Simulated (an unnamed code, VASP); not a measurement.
**Ta2AlN2 in VASP and in the unnamed code**

INCAR

```
ALGO = Normal ; EDIFF = 1E-6
ENCUT = 700 ; GGA = PE
GGA_COMPAT = False ; ISIF = 2
ISMEAR = 0 ; ISPIN = 2
LASPH = True ; LCHARG = True
LELF = True ; LMAXMIX = 4
LORBIT = 11 ; LREAL = False
LVHAR = True ; LWAVE = False
MAGMOM = 1 1 0 0 0 ; NBANDS = 32
NELM = 200 ; PREC = Accurate
SIGMA = 0.1
```

File KPOINTS:

```
k-points
0
Gamma
  6 6 4
```

File POSCAR:

```
Ta2AlN2
1.0
    4.7236345654      0.0000000000      0.0000000000
   -2.3618172827      4.0907875318      0.0000000000
    0.0000000000      0.0000000000      3.9920088403
Ta Al N
2 1 2
Direct
    0.3333333333      0.6666666667      0.5000000000
    0.6666666667      0.3333333333      0.5000000000
    0.0000000000      0.0000000000      0.0000000000
    0.3333333333      0.6666666667      0.0000000000
    0.6666666667      0.3333333333      0.0000000000
```

Input for the unnamed code:

```yaml
crystal:
  lattice:
    - [4.7236345654, 0.0, 0.0]
    - [-2.3618172827, 4.0907875318, 0.0]
    - [0.0, 0.0, 3.9920088403]
  atoms:
    - { symbol: Ta, position: [0.3333333333, 0.6666666667, 0.5], spin: 1.0 }
    - { symbol: Ta, position: [0.6666666667, 0.3333333333, 0.5], spin: 1.0 }
    - { symbol: Al, position: [0.0, 0.0, 0.0] }
    - { symbol: "N", position: [0.3333333333, 0.6666666667, 0.0] }
    - { symbol: "N", position: [0.6666666667, 0.3333333333, 0.0] }
basis:
  ecutwfc: 420
kpoints:
  mp_grid: { grid: [6, 6, 4] }
hamiltonian:
  xc: pbe
scf:
  occupations: { method: gaussian, width: 0.1 }
  lower_state_search: "off"
output:
  forces: true
  stress: true
  eigenvalues: true
  populations: true
magnetization:
  spin_polarized: true
```

Alike in both runs: task single point; functional PBE; k mesh 6 × 6 × 4; occupations gaussian, width 0.1 eV; collinear spin.

|  | VASP | unnamed code |
| --- | --- | --- |
| version | VASP 6.6.1 | unnamed code |
| potentials or method | VASP PAW PBE potentials, release 64 (Ta_sv_GW, Al, N) | scalar-relativistic, plane waves, PAW |
| plane-wave cutoff (eV) | 700 | 420 |
| valence electrons in the cell | 39 | 39 |

```tsv
	VASP	unnamed code	unnamed code less VASP
gap on the k mesh at the Fermi level (eV)	none	none	-
pressure (GPa)	0.0	0.1	+0.13
traceless stress, the component that is largest in VASP (GPa)	0.28	-0.03	-0.306
net moment per atom (μB)	0.00	0.00	0.000
```

A gap of «none» marks a metal or a gap that the smearing closes. With one functional, cell and mesh, what is left measures potentials, basis and numerics. The unnamed code's warnings: seeded moment not kept.

The k mesh is coarse, so the values compare programs but aren't converged. Spin-orbit coupling is off throughout.

Run times:

|  | VASP | unnamed code |
| --- | --- | --- |
| wall time | not given | 10 s |
| run on | 1 core | 1 thread |
| processor | Intel Xeon Platinum 8559C (Emerald Rapids) | Intel Xeon at 2.7 GHz |
| launch command | `mpirun -np 1 vasp_std > vasp.out` | `dft run input.yaml --threads 1 --pin off --max-ram 2560MiB --backend cpu --events-out ev --progress --plain --runs-dir out` |

Each run was timed once on a shared host, so it is rough. A time includes anything else that the run computed. The unnamed code was a development build.
